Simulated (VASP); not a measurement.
Be3CdS4:

```
Be Cd S
1.0
     5.14994   -0.01668   -0.00872
    -0.01668    5.08897   -0.11275
    -2.57518   -2.64666    5.07920
Be Cd S
3 1 4
Direct
  0.72647 0.24995 0.47542
  0.25129 0.75932 0.49560
  0.49692 0.50211 0.00616
  0.98894 0.00002 0.00934
  0.58975 0.57282 0.74548
  0.14010 0.15027 0.71727
  0.42353 0.84494 0.27786
  0.88300 0.42056 0.27288
```

```yaml
Program: VASP 6.6.1
Task: relaxation of cell and atoms
Functional: PBE
Potentials_or_basis: VASP PAW PBE potentials, release 64 (Be, Cd, S)
Cutoff: 600 eV
k_mesh: 4 × 4 × 4
Occupations: gaussian, width 0.1 eV
Spin: no spin polarisation
```

At the start: pressure 4.1 GPa; volume 16.43 Å³/atom.

Question: Where does the relaxation end?

Answer: Over 15 steps the energy falls by 80.7 meV/atom and the volume is 16.92 Å³/atom (+3.0 %); space group P1 (No. 1, to 0.1 Å) before, I-42m (No. 121, to 0.1 Å).

The path:
```csv
step,energy change (eV),largest force (eV/Å),pressure (GPa),volume (Å³)
1,0.0000,2.2506,4.07,131.46
2,-0.5084,0.7216,-2.28,139.43
3,-0.5122,0.7951,-1.87,138.66
4,-0.6048,0.3594,-0.17,135.62
5,-0.6132,0.2736,0.60,134.42
6,-0.6336,0.1867,0.14,135.16
7,-0.6350,0.1923,-0.01,135.41
8,-0.6405,0.1294,-0.10,135.56
9,-0.6428,0.0956,-0.20,135.73
10,-0.6451,0.0516,0.10,135.21
11,-0.6451,0.0436,0.16,135.12
12,-0.6456,0.0293,-0.05,135.46
13,-0.6456,0.0293,-0.06,135.48
14,-0.6459,0.0252,-0.02,135.41
15,-0.6459,0.0246,0.00,135.38
```

Final structure:
```
Be Cd S
1.0
     5.16993   -0.00039    0.00113
     0.00028    5.16891    0.00102
    -2.58348   -2.58293    5.06500
Be Cd S
3 1 4
Direct
  0.75043 0.25068 0.50032
  0.24938 0.75050 0.49966
  0.49990 0.49989 0.99994
  0.99985 0.99839 0.99987
  0.57984 0.58017 0.72321
  0.14335 0.14364 0.72438
  0.42027 0.85727 0.27677
  0.85698 0.41948 0.27585
```

Timing: the PBE cell relaxation behind this (8 atoms in its input) took 27 min of wall time on one MPI rank of Intel Xeon 8259CL. The command was `mpirun -np 1 vasp_std > vasp.out`. The host was shared, so the time is rough.
